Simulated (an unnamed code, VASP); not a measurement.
**One calculation of Ba3B2, two programs**

```xyz
5
Lattice="-2.8099 2.8857 3.8398 2.8099 -2.8857 3.8398 2.8099 2.8857 -3.8398" Properties=species:S:1:pos:R:3 pbc="T T T"
Ba    2.8099    0.0000    1.7694
Ba    0.0000    2.8857    2.0704
Ba    0.0000    0.0000    3.8398
B     0.9215    0.0000    0.0000
B     4.6983    0.0000    0.0000
```

Alike in both runs: task single point; functional PBE; k mesh 4 × 4 × 4; occupations gaussian, width 0.1 eV; no spin polarisation.

|  | VASP | unnamed code |
| --- | --- | --- |
| version | VASP 6.6.1 | unnamed code |
| potentials or method | VASP PAW PBE potentials, release 64 (Ba_sv, B) | scalar-relativistic, plane waves, PAW |
| plane-wave cutoff (eV) | 520 | 420 |
| valence electrons in the cell | 36 | 36 |

The unnamed code gave:

| Property | Result |
| --- | --- |
| gap on the k mesh at the Fermi level (eV) | none |
| pressure (GPa) | 6.5 |
| traceless stress, the component that is largest in VASP (GPa) | -4.08 |
| rms of the force components (eV/Å) | 1.674 |

**Question.** Which values does VASP return?

**Answer.** gap on the k mesh at the Fermi level (eV): none; pressure (GPa): 8.2; traceless stress, the component that is largest in VASP (GPa): -4.13; rms of the force components (eV/Å): 1.810.

Atom by atom the forces differ by 0.142 eV/Å (rms over components). A gap of «none» marks a metal or a gap that the smearing closes.

The k mesh is coarse, so the values compare programs but aren't converged. Neither program's run includes spin-orbit coupling.

How long it took:

- unnamed code: 1.1 s of wall time on 1 thread of an AMD EPYC 9R45 (Zen 5), started by `dft run input.yaml --threads 1 --pin off --max-ram 2560MiB --backend cpu --events-out ev --progress --plain --runs-dir out`.

Each run was timed once on a shared host, so it is rough. A time includes anything else that the run computed. The unnamed code was a development build. These times show the scale of the cost.
